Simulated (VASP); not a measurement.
Write the native input for VASP 6.6.1 that does the following.

- Task: single point
- Functional: PBE
- Potentials or basis: VASP PAW PBE potentials, release 64 (In_d, Sb)
- Cutoff: 520 eV
- k mesh: 2 × 2 × 2
- Occupations: gaussian, width 0.1 eV
- Spin: no spin polarisation
- Dipole correction: no
- Further INCAR settings: ALGO = Normal; EDIFF = 1e-07; NBANDS = 16

The structure of InSb lies in POSCAR:

```
InSb
1.0
    0.0000000000      3.0735130000      3.0735130000
    3.0735130000      0.0000000000      3.0735130000
    3.0735130000      3.0735130000      0.0000000000
In Sb
1 1
Direct
    0.0007735448     -0.0001752067      0.0000587276
    0.4992703789      0.5001651205      0.4999445260
```

The input as run:

INCAR

```
PREC = Accurate
ENCUT = 520
EDIFF = 1E-7
ISMEAR = 0
SIGMA = 0.1
LREAL = F
LASPH = T
NELM = 60
ALGO = Normal
ISIF = 2
LWAVE = F
LCHARG = F
GGA = PE
NBANDS = 16
```

KPOINTS

```
Automatic mesh
0
Gamma
  2 2 2
```

Potentials or basis: VASP PAW PBE potentials, release 64 (In_d, Sb).

Launch:

```console
$ cat potpaw_PBE.64/In_d/POTCAR potpaw_PBE.64/Sb/POTCAR > POTCAR
$ mpirun -np 1 vasp_std > vasp.out
```

Results of the run:

The pressure is 9.6 GPa, the largest force is 0.007 eV/Å and the band gap on the k mesh is zero (band 9 reaches 7.14 eV, above the bottom of band 10 at 4.64 eV).

Caveat: the k points lie up to 0.89 Å⁻¹ apart; spin-orbit coupling is left out, which moves the levels of the heavy elements.

Wall time 19 s on 1 thread of AMD EPYC 9R45, with other jobs on the host, peak memory 0.15 GiB.
